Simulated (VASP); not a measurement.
**Zr2CO2: single point with LDA**

The system is Zr2CO2, a sheet with vacuum.

```
CELL_PARAMETERS angstrom
3.26017 0.00000 0.00000
-1.63009 2.82339 0.00000
0.00000 0.00000 33.00000
ATOMIC_POSITIONS crystal
O 0.66667 0.33333 0.21275
O 0.33333 0.66667 0.35089
Zr 0.33333 0.66667 0.23997
Zr 0.66667 0.33333 0.32366
C 0.00000 0.00000 0.28182
```

```yaml
Program: VASP 6.6.1
Task: single point
Functional: LDA
Potentials_or_basis: VASP PAW LDA potentials, release 64 (O, Zr_sv, C)
Cutoff: 520 eV
k_mesh: 12 × 12 × 1
Occupations: gaussian, width 0.03 eV
Spin: no spin polarisation
Dipole_correction: yes
Further_INCAR_settings: ALGO = Normal; EDIFF = 1e-06; NBANDS = 28; NELMDL = -8
```

* Largest force: 0.054 eV/Å
* Band gap on the k mesh: 0.93 eV (least direct gap 1.82 eV)

Forces in eV/Å, atoms in the order of the input:
```
O    0.000  0.000 -0.054
O    0.000  0.000  0.054
Zr   0.000  0.000  0.016
Zr   0.000  0.000 -0.016
C    0.000  0.000  0.000
```

Levels at points of the mesh, in eV from the valence-band top:
```
           k point  band 18  band 19  band 20  band 21  band 22  band 23
(0.00, 0.00, 0.00)    -1.26     0.00     0.00     1.82     1.82     2.30
(0.50, 0.00, 0.00)    -2.87    -1.36    -1.03     0.93     3.21     3.98
```

It took 3.3 min on 1 thread of Intel(R) Xeon(R) Processor (Emerald Rapids), with other jobs on the host, peak memory 0.39 GiB.
